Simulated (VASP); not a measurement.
# InAs (F-43m) in VASP: notebook

The runs below take InAs through single point, relaxation of cell and atoms, with PBE.

Everything below comes from runs of VASP 6.6.1. Logs are shortened: lines on timing, memory, paths and dates and some standing lists are left out, and cuts for length are marked.

### Step 1. The cell of the first run

Symmetry: F-43m, No. 216, cubic system. Conventional cell: a = 6.187 Å, b = 6.187 Å, c = 6.187 Å, α = 90.00°, β = 90.00°, γ = 90.00°. In (site symmetry -43m) has 4 As at 2.68 Å within 3.5 Å. As (site symmetry -43m) has 4 In at 2.68 Å within 3.5 Å.

### Step 2. Single point, PBE

The input, INCAR:

```
PREC     = Accurate       # precision mode
ENCUT    = 500            # plane-wave cutoff, eV
EDIFF    = 1E-6           # SCF threshold, eV
ISMEAR   = 0              # smearing method
SIGMA    = 0.1            # smearing width, eV
LREAL    = F              # projectors in reciprocal space
LASPH    = T              # aspherical terms in the spheres
NELM     = 120            # most SCF steps
ALGO     = Normal         # electronic algorithm
ISIF     = 2              # what is computed and relaxed
LWAVE    = F              # write WAVECAR
LCHARG   = F              # write CHGCAR
GGA      = PE             # functional
NBANDS   = 16             # bands
GGA_COMPAT= F
```

The input, KPOINTS:

```
Automatic mesh
0
Gamma
  12 12 12
```

The input, POSCAR:

```
InAs
1.0
    0.0000000000      3.0932871371      3.0932871371
    3.0932871371      0.0000000000      3.0932871371
    3.0932871371      3.0932871371      0.0000000000
In As
1 1
Direct
    0.0000000000      0.0000000000      0.0000000000
    0.2500000000      0.2500000000      0.2500000000
```

Potentials or basis: VASP PAW PBE potentials, release 64 (In_d, As).

Run with:

```bash
$ cat potpaw_PBE.64/In_d/POTCAR potpaw_PBE.64/As/POTCAR > POTCAR
$ mpirun -np 1 vasp_std > vasp.out
```

OUTCAR:

```text
PREC = Accurate
   ENCUT = 500
   EDIFF = 1E-6
   ISMEAR = 0
   LREAL = F
   LASPH = T
   NELM = 120
   ISIF = 2
   GGA = PE

 ion  position               nearest neighbor table
   1  0.000  0.000  0.000-   2 2.68   2 2.68   2 2.68   2 2.68
   2  0.250  0.250  0.250-   1 2.68   1 2.68   1 2.68   1 2.68

  LATTYP: Found a face centered cubic cell.
 ALAT       =     6.1865742742

  Lattice vectors:

 A1 = (   0.0000000000,   3.0932871371,   3.0932871371)
 A2 = (   3.0932871371,   0.0000000000,   3.0932871371)
 A3 = (   3.0932871371,   3.0932871371,   0.0000000000)

Analysis of symmetry for initial positions (statically):
=====================================================================
 Subroutine PRICEL returns:
 Original cell was already a primitive cell.

 Routine SETGRP: Setting up the symmetry group for a
 face centered cubic supercell.

 Subroutine GETGRP returns: Found 24 space group operations
 (whereof 24 operations were pure point group operations)
 out of a pool of 48 trial point group operations.

The static configuration has the point symmetry T_d .

Analysis of symmetry for dynamics (positions and initial velocities):
=====================================================================
 Subroutine PRICEL returns:
 Original cell was already a primitive cell.

 Routine SETGRP: Setting up the symmetry group for a
 face centered cubic supercell.

 Subroutine GETGRP returns: Found 24 space group operations
 (whereof 24 operations were pure point group operations)
 out of a pool of 48 trial point group operations.

The dynamic configuration has the point symmetry T_d .

 Subroutine INISYM returns: Found 24 space group operations
 (whereof 24 operations are pure point group operations),
 and found     1 'primitive' translations

----------------------------------------------------------------------------------------

                                     Primitive cell

  volume of cell :      59.1958

  direct lattice vectors                    reciprocal lattice vectors
     0.000000000  3.093287137  3.093287137    -0.161640345  0.161640345  0.161640345
     3.093287137  0.000000000  3.093287137     0.161640345 -0.161640345  0.161640345
     3.093287137  3.093287137  0.000000000     0.161640345  0.161640345 -0.161640345

  length of vectors
     4.374568622  4.374568622  4.374568622     0.279969290  0.279969290  0.279969290

  position of ions in fractional coordinates (direct lattice)
     0.000000000  0.000000000  0.000000000
     0.250000000  0.250000000  0.250000000

[... 70 lines left out ...]
   ISPIN  =      1    spin polarized calculation?
   LNONCOLLINEAR =      F non collinear calculations
   LSORBIT =      F    spin-orbit coupling
   LASPH  =      T    aspherical Exc in radial PAW
   ENCUT  =  500.0 eV  36.75 Ry    6.06 a.u.   7.98  7.98  7.98*2*pi/ulx,y,z
   NELM   =    120;   NELMIN=  2; NELMDL= -5     # of ELM steps
   EDIFF  = 0.1E-05   stopping-criterion for ELM
   LREAL  =      F    real-space projection
[... 7 lines left out ...]
   TEBEG  =    0.0;   TEEND  =   0.0 temperature during run
   PSTRESS=    0.0 pullay stress
   NELECT =      18.0000    total number of electrons
   NUPDOWN=      -1.0000    fix difference up-down
   EMIN   =  10.00;   EMAX   =-10.00  energy-range for DOS
   EFERMI =   0.00;   METHOD = LEGACY
   ISMEAR =     0;   SIGMA  =   0.10  broadening in eV -4-tet -1-fermi 0-gaus
   EFERMI_NEDOS =   21; number of points for ismear=-14 and -15
   IALGO  =     38    algorithm
   IMIX   =      4    mixing-type and parameters
     AMIX     =   0.40;   BMIX     =  1.00
     AMIX_MAG =   1.60;   BMIX_MAG =  1.00
  volume/ion in A,a.u.               =      29.60       199.74
  Fermi-wavevector in a.u.,A,eV,Ry     =   1.100868  2.080340 16.489055  1.211911
  Thomas-Fermi vector in A             =   2.237287
   LORBIT       =      0    0 simple, 1 ext, 2 COOP (PROOUT), +10 PAW based schemes
   GGA     = PE    functional components
   LHFCALC =     F    Hartree Fock is set to
   AEXX    =    0.0000 exact exchange contribution
   IVDW    =     0    specifies the selected vdW correction
   LEPSILON=     F    determine dielectric tensor
   LRPA    =     F    only Hartree local field effects (RPA)
 non-spin polarized calculation
 Gauss-broadening in eV      SIGMA  =   0.10
  energy-cutoff  :      500.00
  volume of cell :       59.20
 maximum number of plane-waves:      1524
   NGX = 15   NGY = 15   NGZ = 15

 number of electron      18.0000010 magnetization

 Free energy of the ion-electron system (eV)
  ---------------------------------------------------
  ext. energy  EPLUGINS =         0.00000000
  ---------------------------------------------------
  free energy    TOTEN  =        -7.71979819 eV

  energy without entropy =       -7.71963970  energy(sigma->0) =       -7.71971894

 E-fermi :   3.9053     XC(G=0):  -8.7965

 val. band max:        3.8401172403   @ k =   0.0000   0.0000   0.0000
 cond. band min:       4.4649250560   @ k =   0.0833   0.0000   0.0000
 fundamental gap:      0.6248078156
 Fermi energy:         3.9052807418

 k-point     1 :       0.0000    0.0000    0.0000
  band No.  band energies     occupation
      1     -10.4265      2.00000
      2     -10.4265      2.00000
      3     -10.4265      2.00000
      4     -10.3267      2.00000
      5     -10.3267      2.00000
      6      -7.6012      2.00000
[... 433 lines left out ...]
      3     -10.3923      2.00000
      4     -10.3258      2.00000
      5     -10.3217      2.00000
      6      -6.2036      2.00000
[... 8 lines left out ...]
     15      13.3375      0.00000
     16      13.7577      0.00000

 [... further k-points ...]

------------------------ aborting loop because EDIFF is reached ----------------------------------------

  FORCE on cell =-STRESS in cart. coord.  units (eV):
  Direction    XX          YY          ZZ          XY          YZ          ZX
  --------------------------------------------------------------------------------------
  -------------------------------------------------------------------------------------
  Total        0.0153335      0.0153335      0.0153335     -0.0000000     -0.0000000     -0.0000000
  in kB        0.4150116      0.4150116      0.4150116     -0.0000000     -0.0000000     -0.0000000
  external PRESSURE =       0.4150116 kB  Pullay stress =       0.0000000 kB

 VOLUME and BASIS-vectors are now :
 -----------------------------------------------------------------------------
  energy-cutoff  :      500.00
  volume of cell :       59.20
      direct lattice vectors                 reciprocal lattice vectors
     0.000000000  3.093287137  3.093287137    -0.161640345  0.161640345  0.161640345
     3.093287137  0.000000000  3.093287137     0.161640345 -0.161640345  0.161640345
     3.093287137  3.093287137  0.000000000     0.161640345  0.161640345 -0.161640345

 POSITION                                       TOTAL-FORCE (eV/Angst)
 -----------------------------------------------------------------------------------
      0.00000      0.00000      0.00000         0.000000      0.000000      0.000000
      1.54664      1.54664      1.54664        -0.000000     -0.000000     -0.000000
 -----------------------------------------------------------------------------------
    total drift:                               -0.000000     -0.000000      0.000000

  FREE ENERGIE OF THE ION-ELECTRON SYSTEM (eV)
  ---------------------------------------------------
  free  energy   TOTEN  =        -7.7197981882 eV

  energy  without entropy=       -7.7196396997  energy(sigma->0) =       -7.71971894
```

OSZICAR:

```text
N       E                     dE             d eps       ncg     rms          rms(c)
DAV:   1     0.112212439087E+03    0.11221E+03   -0.81299E+03  2304   0.115E+03
DAV:   2    -0.408264094268E+00   -0.11262E+03   -0.10812E+03  2584   0.286E+02
DAV:   3    -0.777569137542E+01   -0.73674E+01   -0.73382E+01  2928   0.730E+01
DAV:   4    -0.796639560793E+01   -0.19070E+00   -0.19067E+00  3024   0.133E+01
DAV:   5    -0.797453898453E+01   -0.81434E-02   -0.81433E-02  3336   0.227E+00    0.407E+00
DAV:   6    -0.773709193229E+01    0.23745E+00   -0.37091E-01  3672   0.956E+00    0.225E+00
DAV:   7    -0.771760946334E+01    0.19482E-01   -0.10188E-01  3032   0.262E+00    0.704E-01
DAV:   8    -0.771895849590E+01   -0.13490E-02   -0.11638E-02  2912   0.119E+00    0.159E-01
DAV:   9    -0.771958989756E+01   -0.63140E-03   -0.93083E-04  2776   0.270E-01    0.988E-02
DAV:  10    -0.771974823684E+01   -0.15834E-03   -0.17047E-04  3064   0.165E-01    0.530E-02
DAV:  11    -0.771979745167E+01   -0.49215E-04   -0.11323E-04  2720   0.105E-01    0.350E-02
DAV:  12    -0.771979818822E+01   -0.73655E-06   -0.52875E-06  2704   0.222E-02
   1 F= -.77197982E+01 E0= -.77197189E+01  d E =-.158489E-03
```

It took 41 s on 1 thread of Intel Xeon 8481C, shared host; peak memory 0.22 GiB.

Results:

```yaml
Free_energy: -7.7198 eV
Pressure: 0.0 GPa
Band_gap_on_the_k_mesh: zero (filled and empty bands touch)
```

Caveat: semilocal functionals underestimate gaps, and a narrow one can read as zero; spin-orbit coupling is left out, which moves the levels of the heavy elements.

### Step 3. Relaxation of cell and atoms, PBE

This run uses another cell than the first one, of 28.37 Å³/atom.

The input, INCAR:

```
SYSTEM = InAs
PREC = Accurate ; ENCUT = 500
EDIFF = 1E-7 ; ISMEAR = 0
SIGMA = 0.1 ; LREAL = .False.
LASPH = .True. ; NELM = 120
ALGO = Normal ; ISIF = 3
LWAVE = .False. ; LCHARG = .False.
GGA = PE ; IBRION = 2
NSW = 100 ; EDIFFG = -0.002
GGA_COMPAT = .False. ; NELMIN = 4
```

The input, KPOINTS:

```
Automatic mesh
0
Gamma
  12 12 12
  0 0 0
```

The input, POSCAR:

```
InAs
1.0
    0.0000000000      3.0500000000      3.0500000000
    3.0500000000      0.0000000000      3.0500000000
    3.0500000000      3.0500000000      0.0000000000
In As
1 1
Direct
    0.0000000000      0.0000000000      0.0000000000
    0.2500000000      0.2500000000      0.2500000000
```

Potentials or basis: VASP PAW PBE potentials, release 64 (In_d, As).

Run with:

```bash
$ cat potpaw_PBE.64/In_d/POTCAR potpaw_PBE.64/As/POTCAR > POTCAR
$ mpirun -np 1 vasp_std > vasp.out
```

Run time: 1.7 min. Hardware: 1 thread of Intel Xeon 8481C, shared host; peak memory 0.22 GiB.

The run converged. Its results:

| Item | Value |
| --- | --- |
| Free energy | -7.7194 eV |
| Relaxed volume | 29.63 Å³/atom |
| Relaxed cell | a = 4.376 Å, b = 4.376 Å, c = 4.376 Å, α = 60.00°, β = 60.00°, γ = 60.00° |
| Space group after relaxing (to 0.1 Å) | F-43m (No. 216) |
| Energy gained by relaxing | 8.7 meV/atom |
| Ionic steps | 5 |
| Pressure after relaxing | 0.0 GPa |
| Band gap on the k mesh | zero (filled and empty bands touch) |

The path:
```csv
step,energy change (eV),largest force (eV/Å),pressure (GPa),volume (Å³)
1,0.0000,0.0000,2.33,56.75
2,-0.0152,0.0000,-0.74,60.20
3,-0.0174,0.0000,0.01,59.25
4,-0.0174,0.0000,-0.03,59.30
5,-0.0174,0.0000,0.00,59.25
```

Final structure:
```
In As
1.0
     0.00000    3.09428    3.09428
     3.09428    0.00000    3.09428
     3.09428    3.09428    0.00000
In As
1 1
Direct
  0.00000 0.00000 0.00000
  0.25000 0.25000 0.25000
```

Levels at points of the mesh, in eV from the Fermi level:
```tsv
k point	band 6	band 7	band 8	band 9	band 10	band 11	band 12	band 13
(0.00, 0.00, 0.00)	-11.50	-0.61	-0.07	-0.07	-0.07	3.81	3.81	3.81
(0.50, 0.00, 0.00)	-10.24	-5.49	-0.96	-0.96	0.74	4.57	4.57	6.69
(0.50, 0.50, 0.00)	-9.77	-5.62	-2.16	-2.16	1.59	1.98	8.69	8.73
```

Caveat: semilocal functionals underestimate gaps, and a narrow one can read as zero; spin-orbit coupling is left out, which moves the levels of the heavy elements.

The gap in the log of VASP goes by the Fermi energy; the results here count the filled bands.